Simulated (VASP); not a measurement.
# BaTiO3 (Pm-3m) in VASP: a series of runs

Runs on BaTiO3. Level: PBEsol. Tasks: single point, relaxation of cell and atoms.

Program: VASP 6.6.1. These are calculated values, not measurements. Logs are shortened: lines on timing, memory, paths and dates and some standing lists are left out, and cuts for length are marked.

### Step 1. The cell of the first run

Symmetry: Pm-3m, No. 221, cubic system. Conventional cell: a = 3.943 Å, b = 3.943 Å, c = 3.943 Å, α = 90.00°, β = 90.00°, γ = 90.00°. Within 3.7 Å of Ba (site symmetry m-3m) lie 12 O at 2.79 Å and 8 Ti at 3.41 Å. Ti (site symmetry m-3m) has 6 O at 1.97 Å within 2.6 Å. Within 2.6 Å of O (site symmetry 4/mmm) lie 2 Ti at 1.97 Å.

### Step 2. Single point, PBEsol (12.26 Å³/atom)

Input file INCAR:

```
  ALGO = Normal
  EDIFF = 1E-6
  ENCUT = 600
  GGA = PS
  GGA_COMPAT = False
  ISIF = 2
  ISMEAR = 0
  LASPH = True
  LCHARG = False
  LREAL = False
  LWAVE = False
  NBANDS = 28
  NELM = 120
  PREC = Accurate
  SIGMA = 0.01
```

Input file KPOINTS:

```
k-points
0
Gamma
  8 8 8
```

Input file POSCAR:

```
BaTiO3
1.0
    3.9432238758      0.0000000000      0.0000000000
    0.0000000000      3.9432238758      0.0000000000
    0.0000000000      0.0000000000      3.9432238758
Ba Ti O
1 1 3
Direct
    0.5000000000      0.5000000000      0.5000000000
    0.0000000000      0.0000000000      0.0000000000
    0.5000000000      0.0000000000      0.0000000000
    0.0000000000      0.5000000000      0.0000000000
    0.0000000000      0.0000000000      0.5000000000
```

Potentials or basis: VASP PAW PBE potentials, release 64 (Ba_sv, Ti_sv, O).

Command:

```console
$ cat potpaw_PBE.64/Ba_sv/POTCAR potpaw_PBE.64/Ti_sv/POTCAR potpaw_PBE.64/O/POTCAR > POTCAR
$ mpirun -np 1 vasp_std > vasp.out
```

OUTCAR:

```text
EDIFF = 1E-6
   ENCUT = 600
   GGA = PS
   ISIF = 2
   ISMEAR = 0
   LASPH = True
   LREAL = False
   NELM = 120
   PREC = Accurate

 ion  position               nearest neighbor table
   1  0.500  0.500  0.500-   3 2.79   4 2.79   5 2.79   3 2.79   4 2.79   3 2.79   5 2.79   3 2.79
                             4 2.79   5 2.79   4 2.79   5 2.79   2 3.41   2 3.41   2 3.41   2 3.41
   2  0.000  0.000  0.000-   3 1.97   4 1.97   5 1.97   5 1.97   4 1.97   3 1.97   1 3.41   1 3.41
                             1 3.41   1 3.41   1 3.41   1 3.41   1 3.41   1 3.41
   3  0.500  0.000  0.000-   2 1.97   2 1.97   1 2.79   1 2.79   1 2.79   1 2.79
   4  0.000  0.500  0.000-   2 1.97   2 1.97   1 2.79   1 2.79   1 2.79   1 2.79
   5  0.000  0.000  0.500-   2 1.97   2 1.97   1 2.79   1 2.79   1 2.79   1 2.79

  LATTYP: Found a simple cubic cell.
 ALAT       =     3.9432238758

  Lattice vectors:

 A1 = (   3.9432238758,   0.0000000000,   0.0000000000)
 A2 = (   0.0000000000,   3.9432238758,   0.0000000000)
 A3 = (   0.0000000000,   0.0000000000,   3.9432238758)

Analysis of symmetry for initial positions (statically):
=====================================================================
 Subroutine PRICEL returns:
 Original cell was already a primitive cell.

 Routine SETGRP: Setting up the symmetry group for a
 simple cubic supercell.

 Subroutine GETGRP returns: Found 48 space group operations
 (whereof 48 operations were pure point group operations)
 out of a pool of 48 trial point group operations.

The static configuration has the point symmetry O_h .

Analysis of symmetry for dynamics (positions and initial velocities):
=====================================================================
 Subroutine PRICEL returns:
 Original cell was already a primitive cell.

 Routine SETGRP: Setting up the symmetry group for a
 simple cubic supercell.

 Subroutine GETGRP returns: Found 48 space group operations
 (whereof 48 operations were pure point group operations)
 out of a pool of 48 trial point group operations.

The dynamic configuration has the point symmetry O_h .

 Subroutine INISYM returns: Found 48 space group operations
 (whereof 48 operations are pure point group operations),
 and found     1 'primitive' translations

----------------------------------------------------------------------------------------

                                     Primitive cell

  volume of cell :      61.3132

  direct lattice vectors                    reciprocal lattice vectors
     3.943223876  0.000000000  0.000000000     0.253599601  0.000000000  0.000000000
     0.000000000  3.943223876  0.000000000     0.000000000  0.253599601  0.000000000
     0.000000000  0.000000000  3.943223876     0.000000000  0.000000000  0.253599601

  length of vectors
     3.943223876  3.943223876  3.943223876     0.253599601  0.253599601  0.253599601

  position of ions in fractional coordinates (direct lattice)
     0.500000000  0.500000000  0.500000000
     0.000000000  0.000000000  0.000000000
     0.500000000  0.000000000  0.000000000
     0.000000000  0.500000000  0.000000000
     0.000000000  0.000000000  0.500000000

  ion indices of the primitive-cell ions
   primitive index   ion index
                 1           1
                 2           2
                 3           3
                 4           4
                 5           5

----------------------------------------------------------------------------------------

 KPOINTS: k-points

Automatic generation of k-mesh.
 Grid dimensions read from file:
 generate k-points for:    8    8    8

 Generating k-lattice:

  Cartesian coordinates                     Fractional coordinates (reciprocal lattice)
     0.031699950  0.000000000  0.000000000     0.125000000  0.000000000  0.000000000
     0.000000000  0.031699950  0.000000000     0.000000000  0.125000000  0.000000000
     0.000000000  0.000000000  0.031699950     0.000000000  0.000000000  0.125000000

  Length of vectors
     0.031699950  0.031699950  0.031699950

  Shift w.r.t. Gamma in fractional coordinates (k-lattice)
     0.000000000  0.000000000  0.000000000

 Subroutine IBZKPT returns following result:
 ===========================================

 Found     35 irreducible k-points:

 Following reciprocal coordinates:
            Coordinates               Weight
  0.000000  0.000000  0.000000      1.000000
  0.125000  0.000000  0.000000      6.000000
  0.250000  0.000000  0.000000      6.000000
  0.375000  0.000000  0.000000      6.000000
  0.500000  0.000000  0.000000      3.000000
  0.125000  0.125000  0.000000     12.000000
[... 16 lines left out ...]
  0.375000  0.375000  0.125000     24.000000
  0.500000  0.375000  0.125000     24.000000
 [... further k-points ...]
   k-points           NKPTS =     35   k-points in BZ     NKDIM =     35   number of bands    NBANDS=     28
   number of dos      NEDOS =    301   number of ions     NIONS =      5
   total plane-waves  NPLWV =  32768
   dimension x,y,z NGX =    32 NGY =   32 NGZ =   32
   dimension x,y,z NGXF=    64 NGYF=   64 NGZF=   64
   ions per type =               1   1   3
   NGX,Y,Z   is equivalent  to a cutoff of  13.49, 13.49, 13.49 a.u.
   NGXF,Y,Z  is equivalent  to a cutoff of  26.98, 26.98, 26.98 a.u.
 SYSTEM =  unknown system
   PREC   = accura    normal or accurate (medium, high low for compatibility)
   ISTART =      0    job   : 0-new  1-cont  2-samecut
   ICHARG =      2    charge: 1-file 2-atom 10-const
   ISPIN  =      1    spin polarized calculation?
   LNONCOLLINEAR =      F non collinear calculations
   LSORBIT =      F    spin-orbit coupling
   LASPH  =      T    aspherical Exc in radial PAW
   ENCUT  =  600.0 eV  44.10 Ry    6.64 a.u.   7.88  7.88  7.88*2*pi/ulx,y,z
   NELM   =    120;   NELMIN=  2; NELMDL= -5     # of ELM steps
   EDIFF  = 0.1E-05   stopping-criterion for ELM
   LREAL  =      F    real-space projection
   EDIFFG = 0.1E-04   stopping-criterion for IOM
   NSW    =      0    number of steps for IOM
   IBRION =     -1    ionic relax: 0-MD 1-quasi-New 2-CG
   NFREE  =      0    steps in history (QN), initial steepest desc. (CG)
   ISIF   =      2    stress and relaxation
   ISYM   =      2    0-nonsym 1-usesym 2-fastsym
   POTIM  = 0.5000    time-step for ionic-motion
   TEBEG  =    0.0;   TEEND  =   0.0 temperature during run
   PSTRESS=    0.0 pullay stress
   NELECT =      40.0000    total number of electrons
   NUPDOWN=      -1.0000    fix difference up-down
   EMIN   =  10.00;   EMAX   =-10.00  energy-range for DOS
   EFERMI =   0.00;   METHOD = LEGACY
   ISMEAR =     0;   SIGMA  =   0.01  broadening in eV -4-tet -1-fermi 0-gaus
   EFERMI_NEDOS =   21; number of points for ismear=-14 and -15
   IALGO  =     38    algorithm
   IMIX   =      4    mixing-type and parameters
     AMIX     =   0.40;   BMIX     =  1.00
     AMIX_MAG =   1.60;   BMIX_MAG =  1.00
  volume/ion in A,a.u.               =      12.26        82.75
  Fermi-wavevector in a.u.,A,eV,Ry     =   1.419853  2.683133 27.429109  2.015983
  Thomas-Fermi vector in A             =   2.540830
   LORBIT       =      0    0 simple, 1 ext, 2 COOP (PROOUT), +10 PAW based schemes
   GGA     = PS    functional components
   LHFCALC =     F    Hartree Fock is set to
   AEXX    =    0.0000 exact exchange contribution
   IVDW    =     0    specifies the selected vdW correction
   LEPSILON=     F    determine dielectric tensor
   LRPA    =     F    only Hartree local field effects (RPA)
 non-spin polarized calculation
 Gauss-broadening in eV      SIGMA  =   0.01
  energy-cutoff  :      600.00
  volume of cell :       61.31
 maximum number of plane-waves:      2103
 NGX is ok and might be reduce to    32

 number of electron      39.9999975 magnetization

 Free energy of the ion-electron system (eV)
  ---------------------------------------------------
  ext. energy  EPLUGINS =         0.00000000
  ---------------------------------------------------
  free energy    TOTEN  =       -41.95033320 eV

  energy without entropy =      -41.95033320  energy(sigma->0) =      -41.95033320

 E-fermi :   4.2372     XC(G=0): -11.7550

 val. band max:        4.0432959966   @ k =   0.5000   0.5000   0.5000
 cond. band min:       5.8256143330   @ k =   0.0000   0.0000   0.0000
 fundamental gap:      1.7823183364
 Fermi energy:         4.2372197763

 k-point     1 :       0.0000    0.0000    0.0000
  band No.  band energies     occupation
      1     -52.1358      2.00000
      2     -28.4875      2.00000
      3     -28.4875      2.00000
      4     -28.4875      2.00000
      5     -20.6235      2.00000
      6     -12.8706      2.00000
[... 20 lines left out ...]
     27       9.0071      0.00000
     28      11.7347      0.00000

 k-point     2 :       0.1250    0.0000    0.0000
  band No.  band energies     occupation
      1     -52.1356      2.00000
      2     -28.4975      2.00000
      3     -28.4871      2.00000
      4     -28.4871      2.00000
      5     -20.6011      2.00000
      6     -12.8880      2.00000
[... 20 lines left out ...]
     27       9.3401      0.00000
     28      12.1243      0.00000

 k-point     3 :       0.2500    0.0000    0.0000
  band No.  band energies     occupation
      1     -52.1351      2.00000
      2     -28.5215      2.00000
      3     -28.4862      2.00000
      4     -28.4862      2.00000
      5     -20.5461      2.00000
      6     -12.9899      2.00000
[... 20 lines left out ...]
     27      10.2195      0.00000
     28      12.5792      0.00000

 k-point     4 :       0.3750    0.0000    0.0000
  band No.  band energies     occupation
      1     -52.1346      2.00000
      2     -28.5452      2.00000
      3     -28.4852      2.00000
      4     -28.4852      2.00000
      5     -20.4897      2.00000
      6     -13.1361      2.00000
[... 578 lines left out ...]
     27      12.5890      0.00000
     28      12.8016      0.00000

 k-point    23 :       0.3750    0.3750    0.1250
  band No.  band energies     occupation
      1     -52.1333      2.00000
      2     -28.5411      2.00000
      3     -28.5405      2.00000
      4     -28.4926      2.00000
      5     -20.3874      2.00000
      6     -12.6362      2.00000
[... 20 lines left out ...]
     27      12.5285      0.00000
     28      13.1710      0.00000

 k-point    24 :       0.5000    0.3750    0.1250
  band No.  band energies     occupation
      1     -52.1331      2.00000
      2     -28.5503      2.00000
      3     -28.5402      2.00000
      4     -28.4922      2.00000
      5     -20.3720      2.00000
      6     -12.5775      2.00000
[... 20 lines left out ...]
     27      12.4174      0.00000
     28      13.3078      0.00000

 [... further k-points ...]

------------------------ aborting loop because EDIFF is reached ----------------------------------------

  FORCE on cell =-STRESS in cart. coord.  units (eV):
  Direction    XX          YY          ZZ          XY          YZ          ZX
  --------------------------------------------------------------------------------------
  -------------------------------------------------------------------------------------
  Total        2.2118010      2.2118010      2.2118010      0.0000000      0.0000000      0.0000000
  in kB       57.7966053     57.7966053     57.7966053      0.0000000      0.0000000      0.0000000
  external PRESSURE =      57.7966053 kB  Pullay stress =       0.0000000 kB

 VOLUME and BASIS-vectors are now :
 -----------------------------------------------------------------------------
  energy-cutoff  :      600.00
  volume of cell :       61.31
      direct lattice vectors                 reciprocal lattice vectors
     3.943223876  0.000000000  0.000000000     0.253599601  0.000000000  0.000000000
     0.000000000  3.943223876  0.000000000     0.000000000  0.253599601  0.000000000
     0.000000000  0.000000000  3.943223876     0.000000000  0.000000000  0.253599601

 POSITION                                       TOTAL-FORCE (eV/Angst)
 -----------------------------------------------------------------------------------
      1.97161      1.97161      1.97161         0.000000      0.000000      0.000000
      0.00000      0.00000      0.00000         0.000000      0.000000      0.000000
      1.97161      0.00000      0.00000         0.000000      0.000000      0.000000
      0.00000      1.97161      0.00000         0.000000      0.000000      0.000000
      0.00000      0.00000      1.97161         0.000000      0.000000      0.000000
 -----------------------------------------------------------------------------------
    total drift:                                0.000000      0.000000     -0.000000

  FREE ENERGIE OF THE ION-ELECTRON SYSTEM (eV)
  ---------------------------------------------------
  free  energy   TOTEN  =       -41.9503332019 eV

  energy  without entropy=      -41.9503332019  energy(sigma->0) =      -41.95033320
```

Wall time 1.8 min (1 thread of Intel Xeon 8259CL, shared host); peak memory 0.22 GiB.

Results:

```yaml
Free_energy: -41.9503 eV
Pressure: 5.8 GPa
Band_gap_on_the_k_mesh: 1.78 eV (least direct gap 1.88 eV)
```

Caveat: the cell stands under pressure; the PAW data sets were made with another functional, which shifts forces and pressure a little; spin-orbit coupling is left out, which moves the levels of the heavy elements. A k mesh can miss the band edges.

### Step 3. Single point, PBEsol

This run uses another cell than the first one, of 12.51 Å³/atom.

Input file INCAR:

```
PREC = Accurate ; ENCUT = 600
EDIFF = 1E-6 ; ISMEAR = 0
SIGMA = 0.02 ; LREAL = False
LASPH = True ; NELM = 120
ALGO = Normal ; ISIF = 2
LWAVE = False ; LCHARG = True
GGA = PS ; LELF = True
LVHAR = True ; NBANDS = 28
GGA_COMPAT = False
```

Input file KPOINTS:

```
Automatic mesh
0
Gamma
  8 8 8
```

Changes to POSCAR since step 2:

```diff
@@ -2,5 +2,5 @@
 1.0
-    3.9432238758      0.0000000000      0.0000000000
-    0.0000000000      3.9432238758      0.0000000000
-    0.0000000000      0.0000000000      3.9432238758
+    3.9698680886      0.0000000000      0.0000000000
+    0.0000000000      3.9698680886      0.0000000000
+    0.0000000000      0.0000000000      3.9698680886
 Ba Ti O
```

Potentials or basis: VASP PAW PBE potentials, release 64 (Ba_sv, Ti_sv, O).

Command:

```console
$ cat potpaw_PBE.64/Ba_sv/POTCAR potpaw_PBE.64/Ti_sv/POTCAR potpaw_PBE.64/O/POTCAR > POTCAR
$ mpirun -np 1 vasp_std > vasp.out
```

It took 2 min on 1 thread of Intel Xeon 8259CL, shared host; peak memory 0.23 GiB.

Results (log left out):

- Free energy: -41.9825 eV
- Pressure: 1.9 GPa
- Band gap on the k mesh: 1.75 eV (least direct gap 1.87 eV)

Levels at points of the mesh, in eV from the valence-band top:
```tsv
k point	band 17	band 18	band 19	band 20	band 21	band 22	band 23	band 24
(0.00, 0.00, 0.00)	-1.15	-0.12	-0.12	-0.12	1.75	1.75	1.75	4.11
(0.50, 0.00, 0.00)	-1.88	-1.88	-0.72	-0.72	1.92	3.61	3.61	4.12
(0.50, 0.50, 0.00)	-1.73	-0.86	-0.86	-0.10	3.62	3.62	4.04	4.99
(0.50, 0.50, 0.50)	-2.41	0.00	0.00	0.00	4.33	4.33	4.33	6.74
```

Caveat: the PAW data sets were made with another functional, which shifts forces and pressure a little; spin-orbit coupling is left out, which moves the levels of the heavy elements.

(Continued in part 2 of 2.)
